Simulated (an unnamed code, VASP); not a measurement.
# One calculation of Cu8H, two programs

INCAR

```
SYSTEM = Cu8H
PREC = Accurate
ENCUT = 600
EDIFF = 1E-6
ISMEAR = 0
SIGMA = 0.1
LREAL = .False.
LASPH = .True.
NELM = 100
ALGO = Fast
ISIF = 3
LWAVE = .False.
LCHARG = .False.
GGA = PE
IBRION = 2
NSW = 90
EDIFFG = -0.025
```

The input KPOINTS:

```
regular mesh
0
Gamma
  8 8 8
  0 0 0
```

POSCAR

```
Cu8H
1.0
    0.0000000000      3.6704135715      3.6704135715
    3.6704135715      0.0000000000      3.6704135715
    3.6704135715      3.6704135715      0.0000000000
Cu H
8 1
Direct
    0.0000000000      0.0000000000      0.0000000000
   -0.0039447266     -0.0039447266      0.5039447266
   -0.0039447266      0.5039447266     -0.0039447266
   -0.0039447266      0.5039447266      0.5039447266
    0.5039447266     -0.0039447266     -0.0039447266
    0.5039447266     -0.0039447266      0.5039447266
    0.5039447266      0.5039447266     -0.0039447266
    0.5000000000      0.5000000000      0.5000000000
    0.2500000000      0.2500000000      0.2500000000
```

Input for the unnamed code:

```yaml
crystal:
  lattice:
    - [0.0, 3.6704135715, 3.6704135715]
    - [3.6704135715, 0.0, 3.6704135715]
    - [3.6704135715, 3.6704135715, 0.0]
  atoms:
    - { symbol: Cu, position: [0.0, 0.0, 0.0] }
    - { symbol: Cu, position: [-0.0039447266, -0.0039447266, 0.5039447266] }
    - { symbol: Cu, position: [-0.0039447266, 0.5039447266, -0.0039447266] }
    - { symbol: Cu, position: [-0.0039447266, 0.5039447266, 0.5039447266] }
    - { symbol: Cu, position: [0.5039447266, -0.0039447266, -0.0039447266] }
    - { symbol: Cu, position: [0.5039447266, -0.0039447266, 0.5039447266] }
    - { symbol: Cu, position: [0.5039447266, 0.5039447266, -0.0039447266] }
    - { symbol: Cu, position: [0.5, 0.5, 0.5] }
    - { symbol: H, position: [0.25, 0.25, 0.25] }
basis:
  ecutwfc: 420
kpoints:
  mp_grid: { grid: [8, 8, 8] }
hamiltonian:
  xc: pbe
scf:
  occupations: { method: gaussian, width: 0.1 }
output:
  forces: true
  stress: true
  eigenvalues: true
relax:
  adjacent_minimum: "off"
  f_tol: 0.025
  max_steps: 70
  cell: { stress_tol: 0.12 }
```

Alike in both runs: task relaxation of cell and atoms; functional PBE; k mesh 8 × 8 × 8; occupations gaussian, width 0.1 eV; no spin polarisation.

```csv
,VASP,unnamed code
version,VASP 6.6.1,unnamed code
potentials or method,"VASP PAW PBE potentials, release 64 (Cu, H), cutoff 600 eV","scalar-relativistic, plane waves, PAW"
valence electrons in the cell,89,153
```

```csv
,VASP,unnamed code,unnamed code less VASP
"gap on the k mesh at the Fermi level, each at its own relaxed structure (eV)",none,none,-
relaxed volume (Å³/atom),10.99,10.94,-0.052
relaxed cell length with the largest relative difference (Å),5.191,5.183,-0.0082
```

A gap of «none» marks a metal or a gap that the smearing closes. VASP's potentials hold 89 valence electrons a cell and the unnamed code's 153, so a difference there can come from the potentials and not from the codes.

Noted on VASP's run: the relaxation stopped at its first step, so nothing moved.

Cost of the runs:

|  | unnamed code | VASP |
| --- | --- | --- |
| wall time | 38 s | not given |
| run on | 2 threads | 1 core |
| processor | Arm Neoverse V2 | Intel Xeon 6975P-C |
| launch command | `dft run input.yaml --threads 2 --pin off --max-ram 5120MiB --backend cpu --events-out ev --progress --plain --runs-dir out` | `mpirun -np 1 vasp_std > vasp.out` |

Each time is that of a single run on a host shared with other jobs, which can slow it. The unnamed code's time covers its whole relaxation, of 4 steps. The unnamed code was a development build. These times show the scale of the cost.
